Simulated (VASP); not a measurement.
# Sc (P6_3/mmc) in VASP: notebook

Sc is run at these levels: r2SCAN; tasks: single point.

Program: VASP 6.6.1. These are calculated values, not measurements. Logs are shortened: lines on timing, memory, paths and dates and some standing lists are left out, and cuts for length are marked.

## Step 1: The cell of the first run

The structure is hexagonal, space group P6_3/mmc (No. 194). The conventional cell has a = 3.328 Å, b = 3.328 Å, c = 5.212 Å, α = 90.00°, β = 90.00°, γ = 120.00°. Sc (site symmetry -6m2) has 12 Sc at 3.24 to 3.33 Å within 4.3 Å.

## Step 2: Single point, r2SCAN

Input file POSCAR:

```
Sc
1.0
    3.3280716152      0.0000000000      0.0000000000
   -1.6640358076      2.8821945644      0.0000000000
    0.0000000000      0.0000000000      5.2121495536
Sc
2
Direct
    0.3333333333      0.6666666667      0.2500000000
    0.6666666667      0.3333333333      0.7500000000
```

Input file INCAR.step1:

```
ALGO = Normal
EDIFF = 1E-4
ENCUT = 520
GGA = PE
ISMEAR = 1
LASPH = True
LCHARG = False
LREAL = False
LWAVE = True
NBANDS = 18
NELM = 80
PREC = Accurate
SIGMA = 1.0
```

Input file INCAR.step2:

```
ALGO = Normal
EDIFF = 1E-7
ENCUT = 520
ISIF = 2
ISMEAR = 1
ISTART = 1
LASPH = True
LCHARG = True
LELF = True
LMIXTAU = True
LREAL = False
LVHAR = True
LWAVE = False
METAGGA = R2SCAN
NBANDS = 18
NELM = 80
PREC = Accurate
SIGMA = 1.0
```

Input file KPOINTS:

```
k-points
0
Gamma
  11 11 6
```

Potentials or basis: VASP PAW PBE potentials, release 64 (Sc_sv).

Command:

```sh
$ cat potpaw_PBE.64/Sc_sv/POTCAR > POTCAR
$ cp INCAR.step1 INCAR
$ mpirun -np 1 vasp_std > vasp.out
$ cp INCAR.step2 INCAR
$ mpirun -np 1 vasp_std > vasp.out
```

OUTCAR:

```text
EDIFF = 1E-7
   ENCUT = 520
   ISIF = 2
   ISMEAR = 1
   ISTART = 1
   LASPH = True
   LREAL = False
   METAGGA = R2SCAN
   NELM = 80
   PREC = Accurate

 ion  position               nearest neighbor table
   1  0.333  0.667  0.250-   2 3.24   2 3.24   2 3.24   2 3.24   2 3.24   2 3.24
   2  0.667  0.333  0.750-   1 3.24   1 3.24   1 3.24   1 3.24   1 3.24   1 3.24

  LATTYP: Found a hexagonal cell.
 ALAT       =     3.3280716152
 C/A-ratio  =     1.5661170060

  Lattice vectors:

 A1 = (   3.3280716152,   0.0000000000,   0.0000000000)
 A2 = (  -1.6640358076,   2.8821945644,   0.0000000000)
 A3 = (   0.0000000000,   0.0000000000,   5.2121495536)

Analysis of symmetry for initial positions (statically):
=====================================================================
 Subroutine PRICEL returns:
 Original cell was already a primitive cell.

 Routine SETGRP: Setting up the symmetry group for a
 hexagonal supercell.

 Subroutine GETGRP returns: Found 24 space group operations
 (whereof 12 operations were pure point group operations)
 out of a pool of 24 trial point group operations.

The static configuration has the point symmetry D_3d.
 The point group associated with its full space group is D_6h.

Analysis of symmetry for dynamics (positions and initial velocities):
=====================================================================
 Subroutine PRICEL returns:
 Original cell was already a primitive cell.

 Routine SETGRP: Setting up the symmetry group for a
 hexagonal supercell.

 Subroutine GETGRP returns: Found 24 space group operations
 (whereof 12 operations were pure point group operations)
 out of a pool of 24 trial point group operations.

The dynamic configuration has the point symmetry D_3d.
 The point group associated with its full space group is D_6h.

 Subroutine INISYM returns: Found 24 space group operations
 (whereof 12 operations are pure point group operations),
 and found     1 'primitive' translations

----------------------------------------------------------------------------------------

                                     Primitive cell

  volume of cell :      49.9957

  direct lattice vectors                    reciprocal lattice vectors
     3.328071615  0.000000000  0.000000000     0.300474303  0.173478920  0.000000000
    -1.664035808  2.882194564  0.000000000     0.000000000  0.346957840  0.000000000
     0.000000000  0.000000000  5.212149554     0.000000000  0.000000000  0.191859422

  length of vectors
     3.328071615  3.328071615  5.212149554     0.346957840  0.346957840  0.191859422

  position of ions in fractional coordinates (direct lattice)
     0.333333333  0.666666667  0.250000000
     0.666666667  0.333333333  0.750000000

  ion indices of the primitive-cell ions
   primitive index   ion index
                 1           1
                 2           2

----------------------------------------------------------------------------------------

 KPOINTS: k-points

Automatic generation of k-mesh.
 Grid dimensions read from file:
 generate k-points for:   11   11    6

 Generating k-lattice:

  Cartesian coordinates                     Fractional coordinates (reciprocal lattice)
     0.027315846  0.015770811  0.000000000     0.090909091  0.000000000  0.000000000
     0.000000000  0.031541622  0.000000000     0.000000000  0.090909091  0.000000000
     0.000000000  0.000000000  0.031976570     0.000000000  0.000000000  0.166666667

  Length of vectors
     0.031541622  0.031541622  0.031976570

  Shift w.r.t. Gamma in fractional coordinates (k-lattice)
     0.000000000  0.000000000  0.000000000

 Subroutine IBZKPT returns following result:
 ===========================================

 Found     64 irreducible k-points:

 Following reciprocal coordinates:
            Coordinates               Weight
  0.000000  0.000000  0.000000      1.000000
  0.090909  0.000000  0.000000      6.000000
  0.181818  0.000000  0.000000      6.000000
  0.272727  0.000000  0.000000      6.000000
  0.363636 -0.000000  0.000000      6.000000
  0.454545  0.000000  0.000000      6.000000
[... 16 lines left out ...]
  0.090909  0.090909  0.166667     12.000000
  0.181818  0.090909  0.166667     24.000000
 [... further k-points ...]
   k-points           NKPTS =     64   k-points in BZ     NKDIM =     64   number of bands    NBANDS=     18
   number of dos      NEDOS =    301   number of ions     NIONS =      2
   total plane-waves  NPLWV =  31360
   dimension x,y,z NGX =    28 NGY =   28 NGZ =   40
   dimension x,y,z NGXF=    56 NGYF=   56 NGZF=   80
   ions per type =               2
   NGX,Y,Z   is equivalent  to a cutoff of  13.99, 13.99, 12.76 a.u.
   NGXF,Y,Z  is equivalent  to a cutoff of  27.97, 27.97, 25.52 a.u.
 SYSTEM =  unknown system
   PREC   = accura    normal or accurate (medium, high low for compatibility)
   ISTART =      1    job   : 0-new  1-cont  2-samecut
   ICHARG =      0    charge: 1-file 2-atom 10-const
   ISPIN  =      1    spin polarized calculation?
   LNONCOLLINEAR =      F non collinear calculations
   LSORBIT =      F    spin-orbit coupling
   LASPH  =      T    aspherical Exc in radial PAW
   ENCUT  =  520.0 eV  38.22 Ry    6.18 a.u.   6.19  6.19  9.69*2*pi/ulx,y,z
   NELM   =     80;   NELMIN=  2; NELMDL=  0     # of ELM steps
   EDIFF  = 0.1E-06   stopping-criterion for ELM
   LREAL  =      F    real-space projection
   EDIFFG = 0.1E-05   stopping-criterion for IOM
   NSW    =      0    number of steps for IOM
   IBRION =     -1    ionic relax: 0-MD 1-quasi-New 2-CG
   NFREE  =      0    steps in history (QN), initial steepest desc. (CG)
   ISIF   =      2    stress and relaxation
   ISYM   =      2    0-nonsym 1-usesym 2-fastsym
   POTIM  = 0.5000    time-step for ionic-motion
   TEBEG  =    0.0;   TEEND  =   0.0 temperature during run
   PSTRESS=    0.0 pullay stress
   NELECT =      22.0000    total number of electrons
   NUPDOWN=      -1.0000    fix difference up-down
   EMIN   =  10.00;   EMAX   =-10.00  energy-range for DOS
   EFERMI =   0.00;   METHOD = LEGACY
   ISMEAR =     1;   SIGMA  =   1.00  broadening in eV -4-tet -1-fermi 0-gaus
   EFERMI_NEDOS =   21; number of points for ismear=-14 and -15
   IALGO  =     38    algorithm
   IMIX   =      4    mixing-type and parameters
     AMIX     =   0.40;   BMIX     =  1.00
     AMIX_MAG =   1.60;   BMIX_MAG =  1.00
  volume/ion in A,a.u.               =      25.00       168.69
  Fermi-wavevector in a.u.,A,eV,Ry     =   1.245197  2.353081 21.096050  1.550516
  Thomas-Fermi vector in A             =   2.379430
   LORBIT       =      0    0 simple, 1 ext, 2 COOP (PROOUT), +10 PAW based schemes
   METAGGA = R2SCAN    functional components
   LHFCALC =     F    Hartree Fock is set to
   AEXX    =    0.0000 exact exchange contribution
   IVDW    =     0    specifies the selected vdW correction
   LEPSILON=     F    determine dielectric tensor
   LRPA    =     F    only Hartree local field effects (RPA)
 non-spin polarized calculation
 Methfessel and Paxton  Order N= 1 SIGMA  =   1.00
  energy-cutoff  :      520.00
  volume of cell :       50.00
 maximum number of plane-waves:      1375
 NGX is ok and might be reduce to    28

 number of electron      21.9999997 magnetization

 Free energy of the ion-electron system (eV)
  ---------------------------------------------------
  ext. energy  EPLUGINS =         0.00000000
  ---------------------------------------------------
  free energy    TOTEN  =       -22.77335397 eV

  energy without entropy =      -22.73723939  energy(sigma->0) =      -22.76131578

 E-fermi :   3.6887     XC(G=0): -10.5484

 val. band max:        3.6871178639   @ k =   0.2727   0.1818   0.3333
 cond. band min:       3.6932507057   @ k =   0.0909   0.0909   0.0000
 fundamental gap:      0.0061328419
 Fermi energy:         3.6886875415

 k-point     1 :       0.0000    0.0000    0.0000
  band No.  band energies     occupation
      1     -47.9493      2.00000
      2     -47.8810      2.00000
      3     -25.8152      2.00000
      4     -25.4474      2.00000
      5     -25.4474      2.00000
      6     -25.3889      2.00000
[... 10 lines left out ...]
     17       6.1925     -0.00228
     18       6.1926     -0.00228

 k-point     2 :       0.0909    0.0000    0.0000
  band No.  band energies     occupation
      1     -47.9455      2.00000
      2     -47.8796      2.00000
      3     -25.8045      2.00000
      4     -25.4680      2.00000
      5     -25.4545      2.00000
      6     -25.4058      2.00000
[... 10 lines left out ...]
     17       6.0425     -0.00434
     18       6.0787     -0.00373

 k-point     3 :       0.1818    0.0000    0.0000
  band No.  band energies     occupation
      1     -47.9351      2.00000
      2     -47.8763      2.00000
      3     -25.7742      2.00000
      4     -25.5238      2.00000
      5     -25.4729      2.00000
      6     -25.4625      2.00000
[... 10 lines left out ...]
     17       6.1974     -0.00223
     18       6.3406     -0.00114

 k-point     4 :       0.2727    0.0000    0.0000
  band No.  band energies     occupation
      1     -47.9206      2.00000
      2     -47.8728      2.00000
      3     -25.7297      2.00000
      4     -25.5980      2.00000
      5     -25.5341      2.00000
      6     -25.4959      2.00000
[... 375 lines left out ...]
      4     -25.6634      2.00000
      5     -25.5952      2.00000
      6     -25.5212      2.00000
[... 10 lines left out ...]
     17       7.6365     -0.00000
     18       7.8294     -0.00000

 k-point    23 :       0.0909    0.0909    0.1667
  band No.  band energies     occupation
      1     -47.9343      2.00000
      2     -47.8814      2.00000
      3     -25.7626      2.00000
      4     -25.4942      2.00000
      5     -25.4814      2.00000
      6     -25.4554      2.00000
[... 10 lines left out ...]
     17       6.2876     -0.00147
     18       6.4384     -0.00071

 k-point    24 :       0.1818    0.0909    0.1667
  band No.  band energies     occupation
      1     -47.9224      2.00000
      2     -47.8774      2.00000
      3     -25.7354      2.00000
      4     -25.5525      2.00000
      5     -25.5348      2.00000
      6     -25.4812      2.00000
[... 10 lines left out ...]
     17       6.5146     -0.00048
     18       6.7582     -0.00013

 [... further k-points ...]
[... 5 lines left out ...]
  --------------------------------------------------------------------------------------
  -------------------------------------------------------------------------------------
  Total       -0.0127369     -0.0127369      0.1240187      0.0000000      0.0000000      0.0000000
  in kB       -0.4081719     -0.4081719      3.9743394      0.0000000      0.0000000      0.0000000
  external PRESSURE =       1.0526652 kB  Pullay stress =       0.0000000 kB

 VOLUME and BASIS-vectors are now :
 -----------------------------------------------------------------------------
  energy-cutoff  :      520.00
  volume of cell :       50.00
      direct lattice vectors                 reciprocal lattice vectors
     3.328071615  0.000000000  0.000000000     0.300474303  0.173478920  0.000000000
    -1.664035808  2.882194564  0.000000000     0.000000000  0.346957840  0.000000000
     0.000000000  0.000000000  5.212149554     0.000000000  0.000000000  0.191859422

 POSITION                                       TOTAL-FORCE (eV/Angst)
 -----------------------------------------------------------------------------------
     -0.00000      1.92146      1.30304         0.000000     -0.000000      0.000000
      1.66404      0.96073      3.90911        -0.000000      0.000000      0.000000
 -----------------------------------------------------------------------------------
    total drift:                               -0.000000      0.000000     -0.000000

  FREE ENERGIE OF THE ION-ELECTRON SYSTEM (eV)
  ---------------------------------------------------
  free  energy   TOTEN  =       -22.7733539745 eV

  energy  without entropy=      -22.7372393865  energy(sigma->0) =      -22.76131578
```

It took 3.9 min on 1 thread of Intel Xeon Platinum 8488C (Sapphire Rapids), shared host; peak memory 0.21 GiB.

Results:

| Quantity | Value |
| --- | --- |
| Free energy | -22.7734 eV |
| Pressure | 0.1 GPa |
| Band gap on the k mesh | zero (bands 11 and 12 overlap by 1.51 eV) |

Levels at points of the mesh, in eV from the Fermi level:
| k point | band 7 | band 8 | band 9 | band 10 | band 11 | band 12 | band 13 | band 14 | band 15 | band 16 |
| --- | --- | --- | --- | --- | --- | --- | --- | --- | --- | --- |
| (0.00, 0.00, 0.00) | -29.07 | -29.07 | -5.53 | -1.75 | 0.33 | 1.73 | 1.73 | 1.95 | 2.20 | 2.20 |
| (0.00, 0.00, 0.50) | -29.10 | -29.10 | -3.93 | -3.93 | 1.00 | 1.00 | 1.65 | 1.65 | 1.65 | 1.65 |

Caveat: so wide a smearing shifts energies and pressures; the PAW data sets were made with another functional, which shifts forces and pressure a little.

## Step 3: Single point, r2SCAN

POSCAR is that of step 2.

Input file INCAR.step1:

```
SYSTEM = Sc
ALGO = Normal
EDIFF = 1E-4
ENCUT = 520
GGA = PE
ISMEAR = -1
LASPH = .TRUE.
LCHARG = .FALSE.
LREAL = .FALSE.
LWAVE = .TRUE.
NBANDS = 18
NELM = 80
PREC = Accurate
SIGMA = 0.1
```

Input file INCAR.step2:

```
SYSTEM = Sc
ALGO = Normal
EDIFF = 1E-6
ENCUT = 520
ISIF = 2
ISMEAR = -1
ISTART = 1
LASPH = .TRUE.
LCHARG = .FALSE.
LMIXTAU = .TRUE.
LREAL = .FALSE.
LWAVE = .FALSE.
METAGGA = R2SCAN
NBANDS = 18
NELM = 80
PREC = Accurate
SIGMA = 0.1
```

Input file KPOINTS:

```
k-points
0
G
  12 12 7
  0 0 0
```

Potentials or basis: VASP PAW PBE potentials, release 64 (Sc_sv).

Command:

```sh
$ cat potpaw_PBE.64/Sc_sv/POTCAR > POTCAR
$ cp INCAR.step1 INCAR
$ mpirun -np 1 vasp_std > vasp.out
$ cp INCAR.step2 INCAR
$ mpirun -np 1 vasp_std > vasp.out
```

OUTCAR:

```text
SYSTEM = Sc
   EDIFF = 1E-6
   ENCUT = 520
   ISIF = 2
   ISMEAR = -1
   ISTART = 1
   LASPH = .TRUE.
   LREAL = .FALSE.
   METAGGA = R2SCAN
   NELM = 80
   PREC = Accurate

 ion  position               nearest neighbor table
   1  0.333  0.667  0.250-   2 3.24   2 3.24   2 3.24   2 3.24   2 3.24   2 3.24
   2  0.667  0.333  0.750-   1 3.24   1 3.24   1 3.24   1 3.24   1 3.24   1 3.24

  LATTYP: Found a hexagonal cell.
 ALAT       =     3.3280716152
 C/A-ratio  =     1.5661170060

  Lattice vectors:

 A1 = (   3.3280716152,   0.0000000000,   0.0000000000)
 A2 = (  -1.6640358076,   2.8821945644,   0.0000000000)
 A3 = (   0.0000000000,   0.0000000000,   5.2121495536)

Analysis of symmetry for initial positions (statically):
=====================================================================
 Subroutine PRICEL returns:
 Original cell was already a primitive cell.

 Routine SETGRP: Setting up the symmetry group for a
 hexagonal supercell.

 Subroutine GETGRP returns: Found 24 space group operations
 (whereof 12 operations were pure point group operations)
[... 158 lines left out ...]
 Free energy of the ion-electron system (eV)
  ---------------------------------------------------
  ext. energy  EPLUGINS =         0.00000000
  ---------------------------------------------------
  free energy    TOTEN  =       -22.77499133 eV

  energy without entropy =      -22.65562780  energy(sigma->0) =      -22.71530956

 E-fermi :   3.6380     XC(G=0): -10.5443

 val. band max:        3.6294187131   @ k =   0.5000   0.0000   0.4286
 cond. band min:       3.6429666959   @ k =   0.5000   0.0000   0.4286
 fundamental gap:      0.0135479828
 Fermi energy:         3.6379895121

 k-point     1 :       0.0000    0.0000    0.0000
  band No.  band energies     occupation
      1     -47.9151      2.00000
      2     -47.8466      2.00000
      3     -25.7726      2.00000
      4     -25.4218      2.00000
      5     -25.4218      2.00000
      6     -25.3585      2.00000
[... 481 lines left out ...]
      5     -25.5617      2.00000
      6     -25.4800      2.00000
[... 10 lines left out ...]
     17       7.0585      0.00000
     18       7.1232      0.00000

 [... further k-points ...]
[... 5 lines left out ...]
  --------------------------------------------------------------------------------------
  -------------------------------------------------------------------------------------
  Total        0.0587429      0.0587429      0.0522195     -0.0000000      0.0000000      0.0000000
  in kB        1.8824922      1.8824922      1.6734418     -0.0000000      0.0000000      0.0000000
  external PRESSURE =       1.8128087 kB  Pullay stress =       0.0000000 kB

 VOLUME and BASIS-vectors are now :
 -----------------------------------------------------------------------------
  energy-cutoff  :      520.00
  volume of cell :       50.00
      direct lattice vectors                 reciprocal lattice vectors
     3.328071615  0.000000000  0.000000000     0.300474303  0.173478920  0.000000000
    -1.664035808  2.882194564  0.000000000     0.000000000  0.346957840  0.000000000
     0.000000000  0.000000000  5.212149554     0.000000000  0.000000000  0.191859422

 POSITION                                       TOTAL-FORCE (eV/Angst)
 -----------------------------------------------------------------------------------
     -0.00000      1.92146      1.30304        -0.000000     -0.000000      0.000000
      1.66404      0.96073      3.90911         0.000000      0.000000      0.000000
 -----------------------------------------------------------------------------------
    total drift:                               -0.000000      0.000000     -0.000000

  FREE ENERGIE OF THE ION-ELECTRON SYSTEM (eV)
  ---------------------------------------------------
  free  energy   TOTEN  =       -22.7749913291 eV

  energy  without entropy=      -22.6556277985  energy(sigma->0) =      -22.71530956
```

OSZICAR.step1:

```text
N       E                     dE             d eps       ncg     rms          rms(c)
DAV:   1     0.361806139483E+03    0.36181E+03   -0.10989E+04  2736   0.129E+03
DAV:   2     0.723105787213E+01   -0.35458E+03   -0.34700E+03  3400   0.537E+02
DAV:   3    -0.135433379375E+02   -0.20774E+02   -0.19960E+02  4468   0.157E+02
DAV:   4    -0.139717717614E+02   -0.42843E+00   -0.42515E+00  4208   0.202E+01
DAV:   5    -0.139763269437E+02   -0.45552E-02   -0.45538E-02  4726   0.232E+00    0.749E+00
DAV:   6    -0.127303655364E+02    0.12460E+01   -0.28841E+00  3620   0.186E+01    0.223E+00
DAV:   7    -0.125748581266E+02    0.15551E+00   -0.71218E-01  3712   0.838E+00    0.883E-01
DAV:   8    -0.125650652430E+02    0.97929E-02   -0.33131E-02  3584   0.229E+00    0.262E-01
DAV:   9    -0.125632948772E+02    0.17704E-02   -0.95190E-03  3750   0.101E+00    0.208E-02
DAV:  10    -0.125633102723E+02   -0.15395E-04   -0.97249E-05  2464   0.157E-01
   1 F= -.12563310E+02 E0= -.12500182E+02  d E =-.126257E+00
```

It took 2.6 min on 1 thread of Intel Xeon Platinum 8488C (Sapphire Rapids), shared host; peak memory 0.21 GiB.

Results:

| Property | Result |
| --- | --- |
| Free energy | -22.7750 eV |
| Pressure | 0.2 GPa |
| Band gap on the k mesh | zero (bands 11 and 12 overlap by 1.35 eV) |

Caveat: the PAW data sets were made with another functional, which shifts forces and pressure a little.

[end of part 1 of 2]
